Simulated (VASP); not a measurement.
# MgO2 (C2/m) in VASP: notebook, part 2 of 2

VASP 6.6.1. The steps go on from the part before.

**4. Single point, PBEsol (the part above a cut slid along it)**

The input, INCAR:

```
  ALGO = Normal
  EDIFF = 1E-6
  ENCUT = 600
  GGA = PS
  GGA_COMPAT = False
  ISIF = 2
  ISMEAR = 0
  LASPH = True
  LCHARG = False
  LREAL = False
  LWAVE = False
  NBANDS = 31
  NELM = 120
  PREC = Accurate
  SIGMA = 0.05
```

The input, KPOINTS:

```
k-points
0
Gamma
  10 10 3
```

The input, POSCAR:

```
MgO2
1.0
   -1.5839843869     -2.7435414365      0.0000000000
    1.5839843869     -2.7435414365      0.0000000000
    0.0000000000     -0.6096758748     10.3706364890
Mg O
3 6
Direct
    0.9074111111      0.9074111111      0.8333000000
    0.3148185185      0.3148185185      0.1666333333
    0.6111148148      0.6111148148      0.4999666667
    0.9708351069      0.9708351069      0.2624840376
    0.2671314032      0.2671314032      0.5958173709
    0.5634276995      0.5634276995      0.9291507043
    0.9550982264      0.9550982264      0.4041159624
    0.2513945227      0.2513945227      0.7374492957
    0.6588019301      0.6588019301      0.0707826291
```

Potentials or basis: VASP PAW PBE potentials, release 64 (Mg, O).

The run is started by

```sh
cat potpaw_PBE.64/Mg/POTCAR potpaw_PBE.64/O/POTCAR > POTCAR
mpirun -np 1 vasp_std > vasp.out
```

OUTCAR:

```text
EDIFF = 1E-6
   ENCUT = 600
   GGA = PS
   ISIF = 2
   ISMEAR = 0
   LASPH = True
   LREAL = False
   NELM = 120
   PREC = Accurate

 ion  position               nearest neighbor table
   1  0.907  0.907  0.833-   6 2.08   6 2.08   8 2.08   8 2.08   6 2.08   8 2.08   9 2.75
   2  0.315  0.315  0.167-   9 2.08   9 2.08   9 2.08   4 2.08   4 2.08   4 2.08   6 2.75
   3  0.611  0.611  0.500-   5 2.08   5 2.08   5 2.08   7 2.08   7 2.08   7 2.08
   4  0.971  0.971  0.262-   7 1.47   2 2.08   2 2.08   2 2.08
   5  0.267  0.267  0.596-   8 1.47   3 2.08   3 2.08   3 2.08
   6  0.563  0.563  0.929-   9 1.59   1 2.08   1 2.08   1 2.08   2 2.75
   7  0.955  0.955  0.404-   4 1.47   3 2.08   3 2.08   3 2.08
   8  0.251  0.251  0.737-   5 1.47   1 2.08   1 2.08   1 2.08
   9  0.659  0.659  0.071-   6 1.59   2 2.08   2 2.08   2 2.08   1 2.75

  LATTYP: Found a base centered monoclinic cell.
 ALAT       =     5.4870828730
 B/A-ratio  =     0.5773502692
 C/A-ratio  =     1.8932723065
 COS(beta)  =    -0.0586873377

  Lattice vectors:

 A1 = (   1.5839843869,   2.7435414365,   0.0000000000)
 A2 = (  -1.5839843869,   2.7435414365,   0.0000000000)
 A3 = (   0.0000000000,  -0.6096758748,  10.3706364890)

Analysis of symmetry for initial positions (statically):
=====================================================================
 Subroutine PRICEL returns:
 Original cell was already a primitive cell.

 Routine SETGRP: Setting up the symmetry group for a
 base centered monoclinic supercell.

 Subroutine GETGRP returns: Found  4 space group operations
 (whereof  2 operations were pure point group operations)
 out of a pool of  4 trial point group operations.

The static configuration has the point symmetry C_1h.
 The point group associated with its full space group is C_2h.

Analysis of symmetry for dynamics (positions and initial velocities):
=====================================================================
 Subroutine PRICEL returns:
 Original cell was already a primitive cell.

 Routine SETGRP: Setting up the symmetry group for a
 base centered monoclinic supercell.

 Subroutine GETGRP returns: Found  4 space group operations
 (whereof  2 operations were pure point group operations)
 out of a pool of  4 trial point group operations.

The dynamic configuration has the point symmetry C_1h.
 The point group associated with its full space group is C_2h.

 Subroutine INISYM returns: Found  4 space group operations
 (whereof  2 operations are pure point group operations),
 and found     1 'primitive' translations

----------------------------------------------------------------------------------------

                                     Primitive cell

  volume of cell :      90.1359

  direct lattice vectors                    reciprocal lattice vectors
    -1.583984387 -2.743541437  0.000000000    -0.315659677 -0.182246200 -0.010714011
     1.583984387 -2.743541437  0.000000000     0.315659677 -0.182246200 -0.010714011
     0.000000000 -0.609675875 10.370636489     0.000000000  0.000000000  0.096426097

  length of vectors
     3.167968774  3.167968774 10.388542047     0.364649831  0.364649831  0.096426097

[... 73 lines left out ...]
  0.300000  0.300000  0.000000      2.000000
  0.400000  0.300000  0.000000      4.000000
 [... further k-points ...]
   k-points           NKPTS =     86   k-points in BZ     NKDIM =     86   number of bands    NBANDS=     31
   number of dos      NEDOS =    301   number of ions     NIONS =      9
   total plane-waves  NPLWV =  65856
   dimension x,y,z NGX =    28 NGY =   28 NGZ =   84
   dimension x,y,z NGXF=    56 NGYF=   56 NGZF=  168
   ions per type =               3   6
   NGX,Y,Z   is equivalent  to a cutoff of  14.69, 14.69, 13.44 a.u.
   NGXF,Y,Z  is equivalent  to a cutoff of  29.39, 29.39, 26.88 a.u.
 SYSTEM =  unknown system
   PREC   = accura    normal or accurate (medium, high low for compatibility)
   ISTART =      0    job   : 0-new  1-cont  2-samecut
   ICHARG =      2    charge: 1-file 2-atom 10-const
   ISPIN  =      1    spin polarized calculation?
   LNONCOLLINEAR =      F non collinear calculations
   LSORBIT =      F    spin-orbit coupling
   LASPH  =      T    aspherical Exc in radial PAW
   ENCUT  =  600.0 eV  44.10 Ry    6.64 a.u.   6.33  6.33 20.75*2*pi/ulx,y,z
   NELM   =    120;   NELMIN=  2; NELMDL= -5     # of ELM steps
   EDIFF  = 0.1E-05   stopping-criterion for ELM
   LREAL  =      F    real-space projection
   EDIFFG = 0.1E-04   stopping-criterion for IOM
   NSW    =      0    number of steps for IOM
   IBRION =     -1    ionic relax: 0-MD 1-quasi-New 2-CG
   NFREE  =      0    steps in history (QN), initial steepest desc. (CG)
   ISIF   =      2    stress and relaxation
   ISYM   =      2    0-nonsym 1-usesym 2-fastsym
   POTIM  = 0.5000    time-step for ionic-motion
   TEBEG  =    0.0;   TEEND  =   0.0 temperature during run
   PSTRESS=    0.0 pullay stress
   NELECT =      42.0000    total number of electrons
   NUPDOWN=      -1.0000    fix difference up-down
   EMIN   =  10.00;   EMAX   =-10.00  energy-range for DOS
   EFERMI =   0.00;   METHOD = LEGACY
   ISMEAR =     0;   SIGMA  =   0.05  broadening in eV -4-tet -1-fermi 0-gaus
   EFERMI_NEDOS =   21; number of points for ismear=-14 and -15
   IALGO  =     38    algorithm
   IMIX   =      4    mixing-type and parameters
     AMIX     =   0.40;   BMIX     =  1.00
     AMIX_MAG =   1.60;   BMIX_MAG =  1.00
  volume/ion in A,a.u.               =      10.02        67.59
  Fermi-wavevector in a.u.,A,eV,Ry     =   1.269186  2.398414 21.916720  1.610833
  Thomas-Fermi vector in A             =   2.402241
   LORBIT       =      0    0 simple, 1 ext, 2 COOP (PROOUT), +10 PAW based schemes
   GGA     = PS    functional components
   LHFCALC =     F    Hartree Fock is set to
   AEXX    =    0.0000 exact exchange contribution
   IVDW    =     0    specifies the selected vdW correction
   LEPSILON=     F    determine dielectric tensor
   LRPA    =     F    only Hartree local field effects (RPA)
 non-spin polarized calculation
 Gauss-broadening in eV      SIGMA  =   0.05
  energy-cutoff  :      600.00
  volume of cell :       90.14
 maximum number of plane-waves:      3026
 NGX is ok and might be reduce to    28
   NGX = 13   NGY = 13   NGZ = 41

 number of electron      41.9999996 magnetization

 Free energy of the ion-electron system (eV)
  ---------------------------------------------------
  ext. energy  EPLUGINS =         0.00000000
  ---------------------------------------------------
  free energy    TOTEN  =       -51.41728209 eV

  energy without entropy =      -51.41728209  energy(sigma->0) =      -51.41728209

 E-fermi :   3.0024     XC(G=0): -10.6494

 val. band max:        2.7430099621   @ k =  -0.1000  -0.1000   0.3333
 cond. band min:       4.7271625666   @ k =   0.0000   0.0000   0.3333
 fundamental gap:      1.9841526045
 Fermi energy:         3.0023829172

 k-point     1 :       0.0000    0.0000    0.0000
  band No.  band energies     occupation
      1     -18.7718      2.00000
      2     -18.5058      2.00000
      3     -17.3210      2.00000
      4     -13.1257      2.00000
      5     -13.0035      2.00000
      6     -11.7480      2.00000
[... 805 lines left out ...]
     30      13.8868      0.00000
     31      14.3339      0.00000

 [... further k-points ...]

------------------------ aborting loop because EDIFF is reached ----------------------------------------

  FORCE on cell =-STRESS in cart. coord.  units (eV):
  Direction    XX          YY          ZZ          XY          YZ          ZX
  --------------------------------------------------------------------------------------
  -------------------------------------------------------------------------------------
  Total        0.9492045     -1.7271229     -3.1305408      0.0000000      2.5155100      0.0000000
  in kB       16.8722321    -30.6998324    -55.6457664      0.0000000     44.7135132      0.0000000
  external PRESSURE =     -23.1577889 kB  Pullay stress =       0.0000000 kB

 VOLUME and BASIS-vectors are now :
 -----------------------------------------------------------------------------
  energy-cutoff  :      600.00
  volume of cell :       90.14
      direct lattice vectors                 reciprocal lattice vectors
    -1.583984387 -2.743541437  0.000000000    -0.315659677 -0.182246200 -0.010714011
     1.583984387 -2.743541437  0.000000000     0.315659677 -0.182246200 -0.010714011
     0.000000000 -0.609675875 10.370636489     0.000000000  0.000000000  0.096426097

 POSITION                                       TOTAL-FORCE (eV/Angst)
 -----------------------------------------------------------------------------------
      0.00000     -5.48708      8.64185         0.000000      0.051622      0.379993
      0.00000     -1.82903      1.72809         0.000000     -0.051622     -0.379993
      0.00000     -3.65806      5.18497         0.000000      0.000000     -0.000000
      0.00000     -5.48708      2.72213         0.000000      0.060784     -0.175036
      0.00000     -1.82903      6.17901         0.000000     -0.080734     -0.197819
      0.00000     -3.65806      9.63588         0.000000     -1.111756      1.405820
      0.00000     -5.48708      4.19094         0.000000      0.080734      0.197819
      0.00000     -1.82903      7.64782         0.000000     -0.060784      0.175036
      0.00000     -3.65806      0.73406         0.000000      1.111756     -1.405820
 -----------------------------------------------------------------------------------
    total drift:                               -0.000000     -0.000012     -0.000006

  FREE ENERGIE OF THE ION-ELECTRON SYSTEM (eV)
  ---------------------------------------------------
  free  energy   TOTEN  =       -51.4172820947 eV

  energy  without entropy=      -51.4172820947  energy(sigma->0) =      -51.41728209
```

Run time: 4.4 min. Hardware: 1 thread of Oxide Virtual Turin-like, shared host; peak memory 0.35 GiB.

What came out:

```
Free energy            : -51.4173 eV
Pressure               : -2.3 GPa
Largest force          : 1.792 eV/Å
Band gap on the k mesh : 1.98 eV (least direct gap 2.00 eV)
```

Forces in eV/Å, atoms in the order of the input:
```
Mg   0.000  0.052  0.380
Mg   0.000 -0.052 -0.380
Mg   0.000  0.000  0.000
O    0.000  0.061 -0.175
O    0.000 -0.081 -0.198
O    0.000 -1.112  1.406
O    0.000  0.081  0.198
O    0.000 -0.061  0.175
O    0.000  1.112 -1.406
```

Caveat: the cell differs from its parent crystal (the part above a cut slid along it); the stress differs along the axes, from -6 to 2 GPa; the PAW data sets were made with another functional, which shifts forces and pressure a little.

**5. The runs side by side**

| cell | gap on the mesh (eV) | pressure (GPa) | largest force (eV/Å) |
| --- | --- | --- | --- |
| a = 3.168, b = 3.168, c = 10.809 Å, angles 75.9, 75.9, 60.0°, 9 atoms | none | -0.2 | 1.15 |
| a = 3.168, b = 3.168, c = 10.442 Å, angles 84.2, 84.2, 60.0°, 9 atoms | 0.53 | -2.3 | 2.56 |
| a = 3.168, b = 3.168, c = 10.389 Å, angles 87.1, 87.1, 60.0°, 9 atoms | 1.98 | -2.3 | 1.79 |

Alike in all rows: task single point; level PBEsol; potentials or basis VASP PAW PBE potentials, release 64 (Mg, O); no spin polarisation; k mesh 10 × 10 × 3; cutoff (eV) 600; smearing gaussian 0.05 eV.

Caveats: the PAW data sets were made with another functional, which shifts forces and pressure a little; semilocal functionals underestimate gaps, and a narrow one can read as zero (at least some runs); the stress differs along the axes, from -7 to 6 GPa (at least some runs); the stress differs along the axes, from -6 to 2 GPa (at least some runs).

Total energies depend on the potentials used, so only differences within one code and one set of settings carry meaning.
